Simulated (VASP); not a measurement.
Here is a VASP 6.6.1 calculation.

Contents of INCAR:

```
PREC = Accurate ; ENCUT = 600
EDIFF = 1E-6 ; ISMEAR = 1
SIGMA = 0.1 ; LREAL = False
LASPH = True ; NELM = 120
ALGO = Normal ; ISIF = 2
LWAVE = False ; LCHARG = True
GGA = PE ; LELF = True
LVHAR = True ; NBANDS = 24
GGA_COMPAT = False
```

The input KPOINTS:

```
Automatic mesh
0
Gamma
  7 7 7
```

File POSCAR:

```
TaF3
1.0
    3.4063533759      0.0000000000      0.0000000000
    0.0000000000      3.4063533759      0.0000000000
    0.0000000000      0.0000000000      3.4063533759
Ta F
1 3
Direct
    0.0000000000      0.0000000000      0.0000000000
    0.0000000000      0.5000000000      0.5000000000
    0.5000000000      0.0000000000      0.5000000000
    0.5000000000      0.5000000000      0.0000000000
```

Potentials or basis: VASP PAW PBE potentials, release 64 (Ta_pv, F).

Launch:

```sh
$ cat potpaw_PBE.64/Ta_pv/POTCAR potpaw_PBE.64/F/POTCAR > POTCAR
$ mpirun -np 1 vasp_std > vasp.out
```

**Question.** What does it give for the band gap on the k mesh?

**Answer.** Zero (bands 16 and 17 overlap by 2.74 eV).

**Question.** Estimate the pressure.

**Answer.** -0.4 GPa.

Caveat: spin-orbit coupling is left out, which moves the levels of the heavy elements.

Cost: the PBE single point behind this (4 atoms in its input) took 21 s on one MPI rank of Intel Xeon 8481C. The host was shared with other jobs, which can slow a run.
